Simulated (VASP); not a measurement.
# AlCo (zincblende type) (F-43m) in VASP: notebook

The runs below take AlCo (zincblende type) through relaxation of cell and atoms, with PBE.

Everything below comes from runs of VASP 6.6.1. Logs are shortened: lines on timing, memory, paths and dates and some standing lists are left out, and cuts for length are marked.

**1. The cell of the first run**

The structure is cubic, space group F-43m (No. 216). Conventional cell: a = 4.575 Å, b = 4.575 Å, c = 4.575 Å, α = 90.00°, β = 90.00°, γ = 90.00°. Within 2.6 Å of Co (site symmetry -43m) lie 4 Al at 1.98 Å. Within 2.6 Å of Al (site symmetry -43m) lie 4 Co at 1.98 Å.

**2. Relaxation of cell and atoms, PBE, target pressure 50 GPa, at which the enthalpy is minimised**

INCAR reads:

```
SYSTEM = AlCo
PREC = Accurate ; ENCUT = 600
EDIFF = 1E-7 ; ISMEAR = -1
SIGMA = 0.08 ; LREAL = .FALSE.
LASPH = .TRUE. ; NELM = 80
ALGO = Normal ; ISIF = 3
LWAVE = .FALSE. ; LCHARG = .FALSE.
GGA = PE ; IBRION = 2
NSW = 60 ; EDIFFG = -0.005
PSTRESS = 500.0
```

KPOINTS reads:

```
Automatic mesh
0
G
  13 13 13
  0 0 0
```

POSCAR reads:

```
AlCo
1.0
    0.0000000000      2.2876581358      2.2876581358
    2.2876581358      0.0000000000      2.2876581358
    2.2876581358      2.2876581358      0.0000000000
Co Al
1 1
Direct
    0.0000000000      0.0000000000      0.0000000000
    0.2500000000      0.2500000000      0.2500000000
```

Potentials or basis: VASP PAW PBE potentials, release 64 (Co, Al).

On the command line:

```sh
> cat potpaw_PBE.64/Co/POTCAR potpaw_PBE.64/Al/POTCAR > POTCAR
> mpirun -np 1 vasp_std > vasp.out
```

OUTCAR:

```text
SYSTEM = AlCo
   PREC = Accurate
   ENCUT = 600
   EDIFF = 1E-7
   ISMEAR = -1
   LREAL = .FALSE.
   LASPH = .TRUE.
   NELM = 80
   ISIF = 3
   GGA = PE
   IBRION = 2
   NSW = 60
   EDIFFG = -0.005
   PSTRESS = 500.0

 ion  position               nearest neighbor table
   1  0.000  0.000  0.000-   2 1.98   2 1.98   2 1.98   2 1.98
   2  0.250  0.250  0.250-   1 1.98   1 1.98   1 1.98   1 1.98

  LATTYP: Found a face centered cubic cell.
 ALAT       =     4.5753162716

  Lattice vectors:

 A1 = (   0.0000000000,   2.2876581358,   2.2876581358)
 A2 = (   2.2876581358,   0.0000000000,   2.2876581358)
 A3 = (   2.2876581358,   2.2876581358,   0.0000000000)

Analysis of symmetry for initial positions (statically):
=====================================================================
 Subroutine PRICEL returns:
 Original cell was already a primitive cell.

 Routine SETGRP: Setting up the symmetry group for a
 face centered cubic supercell.

 Subroutine GETGRP returns: Found 24 space group operations
 (whereof 24 operations were pure point group operations)
 out of a pool of 48 trial point group operations.

The static configuration has the point symmetry T_d .

Analysis of symmetry for dynamics (positions and initial velocities):
=====================================================================
 Subroutine PRICEL returns:
 Original cell was already a primitive cell.

 Routine SETGRP: Setting up the symmetry group for a
 face centered cubic supercell.

 Subroutine GETGRP returns: Found 24 space group operations
 (whereof 24 operations were pure point group operations)
 out of a pool of 48 trial point group operations.

The dynamic configuration has the point symmetry T_d .

 Subroutine INISYM returns: Found 24 space group operations
 (whereof 24 operations are pure point group operations),
 and found     1 'primitive' translations

----------------------------------------------------------------------------------------

                                     Primitive cell

  volume of cell :      23.9444

  direct lattice vectors                    reciprocal lattice vectors
     0.000000000  2.287658136  2.287658136    -0.218564126  0.218564126  0.218564126
     2.287658136  0.000000000  2.287658136     0.218564126 -0.218564126  0.218564126
     2.287658136  2.287658136  0.000000000     0.218564126  0.218564126 -0.218564126

  length of vectors
     3.235237162  3.235237162  3.235237162     0.378564170  0.378564170  0.378564170
[... 107 lines left out ...]
   LHFCALC =     F    Hartree Fock is set to
   AEXX    =    0.0000 exact exchange contribution
   IVDW    =     0    specifies the selected vdW correction
   LEPSILON=     F    determine dielectric tensor
   LRPA    =     F    only Hartree local field effects (RPA)
 conjugate gradient relaxation of ions
 non-spin polarized calculation
  energy-cutoff  :      600.00
  volume of cell :       23.94
 maximum number of plane-waves:       821
 NGX is ok and might be reduce to    28
   NGX = 13   NGY = 13   NGZ = 13

--------------------------------------- Ionic step        1  -------------------------------------------

 number of electron      12.0000003 magnetization

 Free energy of the ion-electron system (eV)
  ---------------------------------------------------
  ext. energy  EPLUGINS =         0.00000000
  ---------------------------------------------------
  free energy    TOTEN  =        -6.68889755 eV

  energy without entropy =       -6.67496033  energy(sigma->0) =       -6.68192894

------------------------ aborting loop because EDIFF is reached ----------------------------------------

  FORCE on cell =-STRESS in cart. coord.  units (eV):
  Direction    XX          YY          ZZ          XY          YZ          ZX
  --------------------------------------------------------------------------------------
  -------------------------------------------------------------------------------------
  Total       11.1345496     11.1345496     11.1345496     -0.0000000      0.0000000      0.0000000
  in kB      745.0404760    745.0404760    745.0404760     -0.0000000      0.0000000      0.0000000
  external PRESSURE =     245.0404760 kB  Pullay stress =     500.0000000 kB
[... 97 lines left out ...]
  energy  without entropy=       -7.5881515451  energy(sigma->0) =       -7.59633698

  enthalpy is  TOTEN    =         0.6193696976 eV   P V=        8.2238921154

[... ionic steps 4 to 13 ...]

--------------------------------------- Ionic step       14  -------------------------------------------

 number of electron      12.0000000 magnetization

------------------------ aborting loop because EDIFF is reached ----------------------------------------
[... 71 lines left out ...]
--------------------------------------- Ionic step       16  -------------------------------------------

 number of electron      12.0000000 magnetization

 Free energy of the ion-electron system (eV)
  ---------------------------------------------------
  ext. energy  EPLUGINS =         0.00000000
  ---------------------------------------------------
  free energy    TOTEN  =        -7.56966437 eV

  energy without entropy =       -7.55344327  energy(sigma->0) =       -7.56155382

 E-fermi :   8.1382     XC(G=0): -11.3871

 val. band max:        7.9229041514   @ k =  -0.3846   0.4615   0.1538
 cond. band min:       8.1474932882   @ k =  -0.3077   0.4615   0.2308
 fundamental gap:      0.2245891368
 Fermi energy:         8.1381760962

 k-point     1 :       0.0000    0.0000    0.0000
  band No.  band energies     occupation
      1      -1.0810      2.00000
      2       6.2896      2.00000
      3       6.2896      2.00000
      4       6.2896      2.00000
      5       7.2457      1.99997
      6       7.2457      1.99997
      7      17.4649      0.00000
      8      17.4649      0.00000
      9      17.4649      0.00000
     10      19.6582      0.00000
[... 287 lines left out ...]
 k-point    24 :       0.4615    0.1538    0.0000
  band No.  band energies     occupation
      1       2.4521      2.00000
      2       5.0587      2.00000
      3       6.2531      2.00000
      4       6.5886      2.00000
      5       7.4915      1.99938
      6       7.5845      1.99803
      7       8.6888      0.00205
      8      13.8292      0.00000
      9      13.9514      0.00000
     10      17.2374      0.00000

 [... further k-points ...]

------------------------ aborting loop because EDIFF is reached ----------------------------------------

  FORCE on cell =-STRESS in cart. coord.  units (eV):
  Direction    XX          YY          ZZ          XY          YZ          ZX
  --------------------------------------------------------------------------------------
  -------------------------------------------------------------------------------------
  Total        8.1836445      8.1836445      8.1836445     -0.0000000     -0.0000000      0.0000000
  in kB      499.6938565    499.6938565    499.6938565     -0.0000000     -0.0000000      0.0000000
  external PRESSURE =      -0.3061435 kB  Pullay stress =     500.0000000 kB
[... 21 lines left out ...]
  energy  without entropy=       -7.5534432740  energy(sigma->0) =       -7.56155382

  enthalpy is  TOTEN    =         0.6189939657 eV   P V=        8.1886583310

 reached required accuracy - stopping structural energy minimisation
```

OSZICAR:

```text
N       E                     dE             d eps       ncg     rms          rms(c)
DAV:   1     0.490232749604E+02    0.49023E+02   -0.60757E+03  1696   0.143E+03
DAV:   2    -0.515209487485E+01   -0.54175E+02   -0.51522E+02  1690   0.206E+02
DAV:   3    -0.684519240049E+01   -0.16931E+01   -0.16763E+01  2014   0.478E+01
[... 119 lines left out ...]
DAV:   1    -0.756975336332E+01   -0.57590E-02   -0.13542E-03  1826   0.654E-01    0.864E-02
DAV:   2    -0.756990092978E+01   -0.14757E-03   -0.39597E-03  1862   0.926E-01    0.127E-01
DAV:   3    -0.756966662950E+01    0.23430E-03   -0.17455E-03  1844   0.630E-01    0.128E-02
DAV:   4    -0.756966438227E+01    0.22472E-05   -0.10287E-05  1696   0.308E-02    0.341E-03
DAV:   5    -0.756966436536E+01    0.16909E-07   -0.60579E-07  1574   0.103E-02
  16 F= 0.61899397E+00 E0= 0.62710451E+00  d E =-.284984E-04
```

Wall time 3 min (1 thread of AMD EPYC 9R14 (Zen 4), shared host); peak memory 0.15 GiB.

What came out:

* Free energy: -7.5697 eV
* Relaxed volume: 13.12 Å³/atom
* Relaxed cell: a = 3.335 Å, b = 3.335 Å, c = 3.335 Å, α = 60.00°, β = 60.00°, γ = 60.00°
* Space group after relaxing (to 0.1 Å): F-43m (No. 216)
* Energy change on relaxing (the run minimises the enthalpy): -440.4 meV/atom
* Ionic steps: 16
* Pressure after relaxing: 50.0 GPa
* Band gap on the k mesh: zero (bands 6 and 7 overlap by 0.02 eV)

The path:
```
step  energy change (eV)  largest force (eV/Å)  pressure (GPa)  volume (Å³)
   1              0.0000                0.0000           74.50        23.94
   2             -1.8471                0.0000           20.34        30.87
   3             -0.9156                0.0000           48.99        26.35
   4             -0.8824                0.0000           49.94        26.24
   5             -0.8675                0.0000           50.36        26.20
   6             -0.8680                0.0000           50.34        26.20
   7             -0.8694                0.0000           50.29        26.20
   8             -0.8695                0.0000           50.27        26.20
   9             -0.8695                0.0000           50.24        26.20
  10             -0.8696                0.0000           50.29        26.20
  11             -0.8698                0.0000           50.29        26.20
  12             -0.8701                0.0000           50.28        26.21
  13             -0.8708                0.0000           50.26        26.21
  14             -0.8723                0.0000           50.21        26.21
  15             -0.8751                0.0000           50.13        26.22
  16             -0.8808                0.0000           49.97        26.24
```

Final structure:
```
CELL_PARAMETERS angstrom
0.00000 2.35853 2.35853
2.35853 0.00000 2.35853
2.35853 2.35853 0.00000
ATOMIC_POSITIONS crystal
Co 0.00000 0.00000 0.00000
Al 0.25000 0.25000 0.25000
```

Caveat: the cell is relaxed towards a set pressure, so the run minimises the enthalpy, not the energy; the run has no spin polarisation. Spin polarisation is off, so any magnetic state and its effect on volume and gap are missing.

**3. Relaxation of cell and atoms, PBE, target pressure 50 GPa, at which the enthalpy is minimised**

This run uses another cell than the first one, of 13.11 Å³/atom.

INCAR reads:

```
SYSTEM = AlCo
PREC     = Accurate       ! precision mode
ENCUT    = 600            ! plane-wave cutoff, eV
EDIFF    = 1E-6           ! SCF threshold, eV
ISMEAR   = -1             ! smearing method
SIGMA    = 0.08           ! smearing width, eV
LREAL    = .False.        ! projectors in reciprocal space
LASPH    = .True.         ! aspherical terms in the spheres
NELM     = 100            ! most SCF steps
ALGO     = Normal         ! electronic algorithm
ISIF     = 3              ! what is computed and relaxed
LWAVE    = .False.        ! write WAVECAR
LCHARG   = .False.        ! write CHGCAR
GGA      = PE             ! functional
IBRION   = 2              ! ionic algorithm
NSW      = 32             ! ionic steps
EDIFFG   = -0.005         ! ionic threshold
PSTRESS  = 500.0
```

KPOINTS reads:

```
regular mesh
0
Gamma
  13 13 13
  0 0 0
```

POSCAR reads:

```
AlCo
1.0
    0.0000000000      2.3580216471      2.3580216471
    2.3580216471      0.0000000000      2.3580216471
    2.3580216471      2.3580216471      0.0000000000
Co Al
1 1
Direct
    0.0000000000      0.0000000000      0.0000000000
    0.2500000000      0.2500000000      0.2500000000
```

Potentials or basis: VASP PAW PBE potentials, release 64 (Co, Al).

On the command line:

```sh
> cat potpaw_PBE.64/Co/POTCAR potpaw_PBE.64/Al/POTCAR > POTCAR
> mpirun -np 1 vasp_std > vasp.out
```

Run time: 45 s. Hardware: 1 thread of AMD EPYC 9R14 (Zen 4), shared host; peak memory 0.15 GiB.

It converged, with:

```
Free energy                                                : -7.5687 eV
Relaxed volume                                             : 13.12 Å³/atom
Relaxed cell                                               : a = 3.335 Å, b = 3.335 Å, c = 3.335 Å, α = 60.00°, β = 60.00°, γ = 60.00°
Space group after relaxing (to 0.1 Å)                      : F-43m (No. 216)
Energy change on relaxing (the run minimises the enthalpy) : -1.8 meV/atom
Ionic steps                                                : 3
Pressure after relaxing                                    : 50.0 GPa
Band gap on the k mesh                                     : zero (bands 6 and 7 overlap by 0.02 eV)
```

The path:
```
step  energy change (eV)  largest force (eV/Å)  pressure (GPa)  volume (Å³)
   1              0.0000                0.0000           50.13        26.22
   2             -0.0125                0.0000           49.75        26.26
   3             -0.0035                0.0000           50.01        26.23
```

Final structure:
```yaml
crystal:
  lattice:
    - [0.00000, 2.35836, 2.35836]
    - [2.35836, 0.00000, 2.35836]
    - [2.35836, 2.35836, 0.00000]
  atoms:
    - { symbol: Co, position: [0.00000, 0.00000, 0.00000] }
    - { symbol: Al, position: [0.25000, 0.25000, 0.25000] }
```

Levels at points of the mesh, in eV from the Fermi level:
| k point | band 3 | band 4 | band 5 | band 6 | band 7 | band 8 | band 9 | band 10 |
| --- | --- | --- | --- | --- | --- | --- | --- | --- |
| (0.00, 0.00, 0.00) | -1.85 | -1.85 | -0.89 | -0.89 | 9.33 | 9.33 | 9.33 | 11.52 |

Caveat: the cell is relaxed towards a set pressure, so the run minimises the enthalpy, not the energy; the run has no spin polarisation. Spin polarisation is off, so any magnetic state and its effect on volume and gap are missing.

The gap in the log of VASP goes by the Fermi energy; the results here count the filled bands.